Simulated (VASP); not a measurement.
# TeWO in VASP: a series of runs

The runs below take TeWO through single point, with PBE.

All numbers are computed with VASP 6.6.1; they aren't measurements. Logs are shortened: lines on timing, memory, paths and dates and some standing lists are left out, and cuts for length are marked.

## 1. The cell of the first run

The cell holds a slab with vacuum, 3 atoms: a = 3.173 Å, b = 3.161 Å, c = 30.645 Å, α = 90.00°, β = 90.00°, γ = 120.12°.

## 2. Single point, PBE (uniaxial y strain -0.5%)

Input file INCAR:

```
PREC = Accurate
ENCUT = 520
EDIFF = 1E-7
ISMEAR = -1
SIGMA = 0.02
LREAL = False
LASPH = True
NELM = 60
ALGO = Normal
ISIF = 2
LWAVE = False
LCHARG = True
LDIPOL = True
IDIPOL = 3
DIPOL = 0.5 0.5 0.294
GGA = PE
LELF = True
LVHAR = True
LVACPOTAV = True
NBANDS = 20
```

Input file KPOINTS:

```
Automatic mesh
0
Gamma
  12 12 1
```

Input file POSCAR:

```
TeWO
1.0
    3.1729585529      0.0000000000      0.0000000000
   -1.5864792765      2.7341233984      0.0000000000
    0.0000000000      0.0000000000     30.6454919224
W O Te
1 1 1
Direct
    0.3331358366      0.6662716733      0.3033933173
    0.6668351880      0.3336703761      0.3382085573
    0.6666956420      0.3333912840      0.2394412513
```

Potentials or basis: VASP PAW PBE potentials, release 64 (W_sv, O, Te).

Run with:

```
cat potpaw_PBE.64/W_sv/POTCAR potpaw_PBE.64/O/POTCAR potpaw_PBE.64/Te/POTCAR > POTCAR
mpirun -np 1 vasp_std > vasp.out
```

OUTCAR:

```text
PREC = Accurate
   ENCUT = 520
   EDIFF = 1E-7
   ISMEAR = -1
   LREAL = False
   LASPH = True
   NELM = 60
   ISIF = 2
   GGA = PE

 ion  position               nearest neighbor table
   1  0.333  0.666  0.303-   2 2.11   2 2.12   2 2.12   3 2.68   3 2.68   3 2.68
   2  0.667  0.334  0.338-   1 2.11   1 2.12   1 2.12
   3  0.667  0.333  0.239-   1 2.68   1 2.68   1 2.68

  Warning from LATTYP: Monoclinic adjustment (A1->A3, A2->A1, A3->A2)!
  LATTYP: Found a base centered orthorhombic cell.
 ALAT       =     3.1729585529
 B/A-ratio  =     1.7233905535
 C/A-ratio  =     9.6583335116

  Lattice vectors:

 A1 = (   1.5864792765,  -2.7341233984,   0.0000000000)
 A2 = (   1.5864792764,   2.7341233984,   0.0000000000)
 A3 = (   0.0000000000,   0.0000000000,  30.6454919224)

Analysis of symmetry for initial positions (statically):
=====================================================================
 Subroutine PRICEL returns:
 Original cell was already a primitive cell.

 Routine SETGRP: Setting up the symmetry group for a
 base centered orthorhombic supercell.

 Subroutine GETGRP returns: Found  2 space group operations
 (whereof  2 operations were pure point group operations)
 out of a pool of  8 trial point group operations.

The static configuration has the point symmetry C_1h.

Analysis of symmetry for dynamics (positions and initial velocities):
=====================================================================
 Subroutine PRICEL returns:
 Original cell was already a primitive cell.

 Routine SETGRP: Setting up the symmetry group for a
 base centered orthorhombic supercell.

 Subroutine GETGRP returns: Found  2 space group operations
 (whereof  2 operations were pure point group operations)
 out of a pool of  8 trial point group operations.

The dynamic configuration has the point symmetry C_1h.

 Subroutine INISYM returns: Found  2 space group operations
 (whereof  2 operations are pure point group operations),
 and found     1 'primitive' translations

----------------------------------------------------------------------------------------

                                     Primitive cell

  volume of cell :     265.8576

  direct lattice vectors                    reciprocal lattice vectors
     3.172958553  0.000000000  0.000000000     0.315163272  0.182873970  0.000000000
    -1.586479276  2.734123398  0.000000000     0.000000000  0.365747940  0.000000000
     0.000000000  0.000000000 30.645491922     0.000000000  0.000000000  0.032631227

  length of vectors
     3.172958553  3.161067423 30.645491922     0.364377245  0.365747940  0.032631227

  position of ions in fractional coordinates (direct lattice)
     0.333135837  0.666271673  0.303393317
     0.666835188  0.333670376  0.338208557
     0.666695642  0.333391284  0.239441251

  ion indices of the primitive-cell ions
   primitive index   ion index
                 1           1
                 2           2
                 3           3

----------------------------------------------------------------------------------------

 KPOINTS: Automatic mesh

Automatic generation of k-mesh.
 Grid dimensions read from file:
 generate k-points for:   12   12    1

 Generating k-lattice:

  Cartesian coordinates                     Fractional coordinates (reciprocal lattice)
     0.026263606  0.015239497  0.000000000     0.083333333  0.000000000  0.000000000
     0.000000000  0.030478995  0.000000000     0.000000000  0.083333333  0.000000000
     0.000000000  0.000000000  0.032631227     0.000000000  0.000000000  1.000000000

  Length of vectors
     0.030364770  0.030478995  0.032631227

  Shift w.r.t. Gamma in fractional coordinates (k-lattice)
     0.000000000  0.000000000  0.000000000

 Subroutine IBZKPT returns following result:
 ===========================================

 Found     43 irreducible k-points:

 Following reciprocal coordinates:
            Coordinates               Weight
  0.000000  0.000000  0.000000      1.000000
  0.083333  0.000000  0.000000      4.000000
  0.166667 -0.000000  0.000000      4.000000
  0.250000 -0.000000  0.000000      4.000000
  0.333333  0.000000  0.000000      4.000000
  0.416667  0.000000  0.000000      4.000000
[... 16 lines left out ...]
  0.333333  0.166667  0.000000      4.000000
  0.416667  0.166667  0.000000      4.000000
 [... further k-points ...]
   k-points           NKPTS =     43   k-points in BZ     NKDIM =     43   number of bands    NBANDS=     20
   number of dos      NEDOS =    301   number of ions     NIONS =      3
   total plane-waves  NPLWV = 138240
   dimension x,y,z NGX =    24 NGY =   24 NGZ =  240
   dimension x,y,z NGXF=    48 NGYF=   48 NGZF=  480
   ions per type =               1   1   1
   NGX,Y,Z   is equivalent  to a cutoff of  12.57, 12.62, 13.02 a.u.
   NGXF,Y,Z  is equivalent  to a cutoff of  25.15, 25.24, 26.04 a.u.
 SYSTEM =  unknown system
   PREC   = accura    normal or accurate (medium, high low for compatibility)
   ISTART =      0    job   : 0-new  1-cont  2-samecut
   ICHARG =      2    charge: 1-file 2-atom 10-const
   ISPIN  =      1    spin polarized calculation?
   LNONCOLLINEAR =      F non collinear calculations
   LSORBIT =      F    spin-orbit coupling
   LASPH  =      T    aspherical Exc in radial PAW
   ENCUT  =  520.0 eV  38.22 Ry    6.18 a.u.   5.90  5.88 56.98*2*pi/ulx,y,z
   NELM   =     60;   NELMIN=  2; NELMDL= -5     # of ELM steps
   EDIFF  = 0.1E-06   stopping-criterion for ELM
   LREAL  =      F    real-space projection
   EDIFFG = 0.1E-05   stopping-criterion for IOM
   NSW    =      0    number of steps for IOM
   IBRION =     -1    ionic relax: 0-MD 1-quasi-New 2-CG
   NFREE  =      0    steps in history (QN), initial steepest desc. (CG)
   ISIF   =      2    stress and relaxation
   ISYM   =      2    0-nonsym 1-usesym 2-fastsym
   POTIM  = 0.5000    time-step for ionic-motion
   TEBEG  =    0.0;   TEEND  =   0.0 temperature during run
   PSTRESS=    0.0 pullay stress
   NELECT =      26.0000    total number of electrons
   NUPDOWN=      -1.0000    fix difference up-down
   EMIN   =  10.00;   EMAX   =-10.00  energy-range for DOS
   EFERMI =   0.00;   METHOD = LEGACY
   ISMEAR =    -1;   SIGMA  =   0.02  broadening in eV -4-tet -1-fermi 0-gaus
   EFERMI_NEDOS =   21; number of points for ismear=-14 and -15
   IALGO  =     38    algorithm
   IMIX   =      4    mixing-type and parameters
     AMIX     =   0.40;   BMIX     =  1.00
     AMIX_MAG =   1.60;   BMIX_MAG =  1.00
  volume/ion in A,a.u.               =      88.62       598.03
  Fermi-wavevector in a.u.,A,eV,Ry     =   0.754252  1.425329  7.740293  0.568895
  Thomas-Fermi vector in A             =   1.851876
   LORBIT       =      0    0 simple, 1 ext, 2 COOP (PROOUT), +10 PAW based schemes
   GGA     = PE    functional components
   LHFCALC =     F    Hartree Fock is set to
   AEXX    =    0.0000 exact exchange contribution
   IVDW    =     0    specifies the selected vdW correction
   LEPSILON=     F    determine dielectric tensor
   LRPA    =     F    only Hartree local field effects (RPA)
 non-spin polarized calculation
  energy-cutoff  :      520.00
  volume of cell :      265.86
 maximum number of plane-waves:      7200
   NGX = 11   NGY = 11   NGZ =113

 number of electron      25.9999995 magnetization

 dipolmoment           0.000000      0.000000      0.119453 electrons x Angstroem

 Free energy of the ion-electron system (eV)
  ---------------------------------------------------
  ext. energy  EPLUGINS =         0.00000000
  ---------------------------------------------------
  free energy    TOTEN  =       -22.85732469 eV

  energy without entropy =      -22.85732469  energy(sigma->0) =      -22.85732469

 E-fermi :  -1.6690     XC(G=0):  -2.5216

 val. band max:       -2.0139603585   @ k =   0.0000   0.0000   0.0000
 cond. band min:      -1.2742718241   @ k =   0.4167   0.0000   0.0000
 fundamental gap:      0.7396885344
 Fermi energy:        -1.6689996647

 k-point     1 :       0.0000    0.0000    0.0000
  band No.  band energies     occupation
      1     -77.0443      2.00000
      2     -41.3706      2.00000
      3     -41.0431      2.00000
      4     -41.0327      2.00000
      5     -21.4456      2.00000
      6     -16.8240      2.00000
[... 12 lines left out ...]
     19       2.0267      0.00000
     20       2.0921      0.00000

 k-point     2 :       0.0833    0.0000    0.0000
  band No.  band energies     occupation
      1     -77.0431      2.00000
      2     -41.3661      2.00000
      3     -41.0661      2.00000
      4     -41.0400      2.00000
      5     -21.4092      2.00000
      6     -16.7090      2.00000
[... 12 lines left out ...]
     19       1.9204      0.00000
     20       1.9829      0.00000

 k-point     3 :       0.1667   -0.0000    0.0000
  band No.  band energies     occupation
      1     -77.0398      2.00000
      2     -41.3538      2.00000
      3     -41.1330      2.00000
      4     -41.0556      2.00000
      5     -21.3149      2.00000
      6     -16.3631      2.00000
[... 12 lines left out ...]
     19       2.0708      0.00000
     20       2.5183      0.00000

 k-point     4 :       0.2500   -0.0000    0.0000
  band No.  band energies     occupation
      1     -77.0353      2.00000
      2     -41.3371      2.00000
      3     -41.2235      2.00000
      4     -41.0761      2.00000
      5     -21.1988      2.00000
      6     -15.7911      2.00000
[... 12 lines left out ...]
     19       2.7649      0.00000
     20       3.2509      0.00000

 k-point     5 :       0.3333    0.0000    0.0000
  band No.  band energies     occupation
      1     -77.0309      2.00000
      2     -41.3257      2.00000
      3     -41.3072      2.00000
      4     -41.0964      2.00000
      5     -21.0972      2.00000
      6     -15.0295      2.00000
[... 12 lines left out ...]
     19       3.7031      0.00000
     20       4.0042      0.00000

 k-point     6 :       0.4167    0.0000    0.0000
  band No.  band energies     occupation
      1     -77.0276      2.00000
      2     -41.3793      2.00000
      3     -41.3057      2.00000
      4     -41.1112      2.00000
      5     -21.0315      2.00000
      6     -14.2190      2.00000
[... 12 lines left out ...]
     19       3.4878      0.00000
     20       4.4986      0.00000

 k-point     7 :       0.5000   -0.0000    0.0000
  band No.  band energies     occupation
      1     -77.0264      2.00000
      2     -41.4025      2.00000
      3     -41.3014      2.00000
      4     -41.1166      2.00000
      5     -21.0093      2.00000
      6     -13.7980      2.00000
[... 12 lines left out ...]
     19       3.8523      0.00000
     20       4.8987      0.00000
[... 277 lines left out ...]
 k-point    20 :       0.0833    0.1667    0.0000
  band No.  band energies     occupation
      1     -77.0368      2.00000
      2     -41.3427      2.00000
      3     -41.1815      2.00000
      4     -41.0804      2.00000
      5     -21.2382      2.00000
      6     -16.0107      2.00000
[... 12 lines left out ...]
     19       2.4976      0.00000
     20       2.9806      0.00000

 k-point    21 :       0.1667    0.1667    0.0000
  band No.  band energies     occupation
      1     -77.0329      2.00000
      2     -41.3284      2.00000
      3     -41.2490      2.00000
      4     -41.1087      2.00000
      5     -21.1433      2.00000
      6     -15.4433      2.00000
[... 12 lines left out ...]
     19       3.1953      0.00000
     20       3.6901      0.00000

 k-point    22 :       0.2500    0.1667    0.0000
  band No.  band energies     occupation
      1     -77.0291      2.00000
      2     -41.3209      2.00000
      3     -41.3050      2.00000
      4     -41.1404      2.00000
      5     -21.0581      2.00000
      6     -14.7002      2.00000
[... 12 lines left out ...]
     19       4.1571      0.00000
     20       4.3756      0.00000

 k-point    23 :       0.3333    0.1667    0.0000
  band No.  band energies     occupation
      1     -77.0263      2.00000
      2     -41.3582      2.00000
      3     -41.3009      2.00000
      4     -41.1648      2.00000
      5     -21.0017      2.00000
      6     -13.9306      2.00000
[... 12 lines left out ...]
     19       4.3080      0.00000
     20       5.4115      0.00000

 k-point    24 :       0.4167    0.1667    0.0000
  band No.  band energies     occupation
      1     -77.0253      2.00000
      2     -41.3733      2.00000
      3     -41.2974      2.00000
      4     -41.1738      2.00000
      5     -20.9824      2.00000
      6     -13.5501      2.00000
[... 12 lines left out ...]
     19       5.4503      0.00000
     20       5.7168      0.00000

 [... further k-points ...]

------------------------ aborting loop because EDIFF is reached ----------------------------------------

  FORCE on cell =-STRESS in cart. coord.  units (eV):
  Direction    XX          YY          ZZ          XY          YZ          ZX
  --------------------------------------------------------------------------------------
  -------------------------------------------------------------------------------------
  Total        1.1824143      1.5367051      1.1512752     -0.0000000      0.0001309     -0.0000000
  in kB        7.1257594      9.2608747      6.9381012     -0.0000000      0.0007888     -0.0000000
  external PRESSURE =       7.7749118 kB  Pullay stress =       0.0000000 kB

 VOLUME and BASIS-vectors are now :
 -----------------------------------------------------------------------------
  energy-cutoff  :      520.00
  volume of cell :      265.86
      direct lattice vectors                 reciprocal lattice vectors
     3.172958553  0.000000000  0.000000000     0.315163272  0.182873970  0.000000000
    -1.586479276  2.734123398  0.000000000     0.000000000  0.365747940  0.000000000
     0.000000000  0.000000000 30.645491922     0.000000000  0.000000000  0.032631227

 POSITION                                       TOTAL-FORCE (eV/Angst)
 -----------------------------------------------------------------------------------
     -0.00000      1.82167      9.29764         0.000000     -0.005452      0.038518
      1.58648      0.91230     10.36457        -0.000000      0.003514      0.365206
      1.58648      0.91153      7.33779        -0.000000      0.001937     -0.403724
 -----------------------------------------------------------------------------------
    total drift:                                0.000000      0.000106     -0.000792

  FREE ENERGIE OF THE ION-ELECTRON SYSTEM (eV)
  ---------------------------------------------------
  free  energy   TOTEN  =       -22.8573246893 eV

  energy  without entropy=      -22.8573246889  energy(sigma->0) =      -22.85732469

 vacuum level on the upper side and lower side of the slab         3.835         1.343
```

Wall time 4.9 min (1 thread of AMD EPYC 9R45 (Zen 5), shared host); peak memory 0.51 GiB.

Results:

```yaml
Free_energy: -22.8573 eV
Largest_force: 0.404 eV/Å
Band_gap_on_the_k_mesh: 0.74 eV, indirect (least direct gap 1.68 eV)
```

Forces in eV/Å, atoms in the order of the input:
```
W    0.000 -0.005  0.039
O    0.000  0.004  0.365
Te   0.000  0.002 -0.404
```

Caveat: the cell differs from its parent crystal (uniaxial y strain -0.5%); spin-orbit coupling is left out, which moves the levels of the heavy elements.

## 3. Single point, PBE (uniaxial x strain -0.5%)

Input file INCAR:

```
  ALGO = Normal
  DIPOL = 0.5 0.5 0.294
  EDIFF = 1E-7
  ENCUT = 520
  GGA = PE
  IDIPOL = 3
  ISIF = 2
  ISMEAR = -1
  LASPH = True
  LCHARG = False
  LDIPOL = True
  LREAL = False
  LWAVE = False
  NBANDS = 20
  NELM = 60
  PREC = Accurate
  SIGMA = 0.02
```

Input file KPOINTS:

```
k-points
0
Gamma
  12 12 1
```

Input file POSCAR:

```
TeWO
1.0
    3.1570937601      0.0000000000      0.0000000000
   -1.5785468801      2.7478627119      0.0000000000
    0.0000000000      0.0000000000     30.6454919224
W O Te
1 1 1
Direct
    0.3335282792      0.6670565583      0.3033933368
    0.6664962703      0.3329925407      0.3382085330
    0.6666421171      0.3332842343      0.2394412562
```

Potentials or basis: VASP PAW PBE potentials, release 64 (W_sv, O, Te).

Run with:

```
cat potpaw_PBE.64/W_sv/POTCAR potpaw_PBE.64/O/POTCAR potpaw_PBE.64/Te/POTCAR > POTCAR
mpirun -np 1 vasp_std > vasp.out
```

Run time: 4.8 min. Hardware: 1 thread of AMD EPYC 9R45 (Zen 5), shared host; peak memory 0.51 GiB.

Results (log left out):

```
Free energy            : -22.8573 eV
Largest force          : 0.404 eV/Å
Band gap on the k mesh : 0.74 eV, indirect (least direct gap 1.68 eV)
```

Forces on the atoms (eV/Å):
```
W    0.000  0.005  0.038
O    0.000 -0.003  0.365
Te   0.000 -0.002 -0.404
```

Levels at points of the mesh, in eV from the valence-band top:
| k point | band 11 | band 12 | band 13 | band 14 | band 15 | band 16 |
| --- | --- | --- | --- | --- | --- | --- |
| (0.00, 0.00, 0.00) | -1.18 | -1.13 | 0.00 | 2.18 | 2.22 | 2.34 |
| (0.50, 0.00, 0.00) | -3.14 | -1.50 | -1.21 | 0.75 | 2.20 | 2.69 |
| (0.00, 0.50, 0.00) | -3.17 | -1.43 | -1.23 | 0.75 | 2.20 | 2.67 |

Caveat: the cell differs from its parent crystal (uniaxial x strain -0.5%); spin-orbit coupling is left out, which moves the levels of the heavy elements.
